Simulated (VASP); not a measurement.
KI:

```
K I
1.0
     0.00000    3.52455    3.52455
     3.52455    0.00000    3.52455
     3.52455    3.52455    0.00000
K I
1 1
Cartesian
  0.0000 0.0000 0.0000
  3.5246 3.5246 3.5246
```

Base run:

```yaml
Program: VASP 6.6.1
Functional: r2SCAN
Potentials_or_basis: VASP PAW PBE potentials, release 64 (K_sv, I)
Cutoff: 550 eV
k_mesh: 8 × 8 × 8
Occupations: fermi-dirac, width 0.01 eV
Spin: no spin polarisation
```

Its results: band gap on the k mesh 4.63 eV; pressure 0.2 GPa.

The run is repeated on the same cell with these changes: functional from r2SCAN to LDA; potentials or basis from VASP PAW PBE potentials, release 64 (K_sv, I) to VASP PAW LDA potentials, release 64 (K_sv, I); cutoff from 550 eV to 500 eV. What comes out?

Band gap on the k mesh 3.63 eV; pressure -1.2 GPa.

Caveats: spin-orbit coupling is left out, which moves the levels of the heavy elements; the PAW data sets were made with another functional, which shifts forces and pressure a little (at least some runs).

A k mesh can miss the band edges.

Wall time of the runs with 2 atoms in the input: LDA single point, 25 s; r2SCAN single point, 3.4 min. They ran on one MPI rank of AMD EPYC 7R43 (Zen 3). Launch command: `mpirun -np 1 vasp_std > vasp.out`. Each time covers all that its run computed. The hosts were shared, so the times are rough.
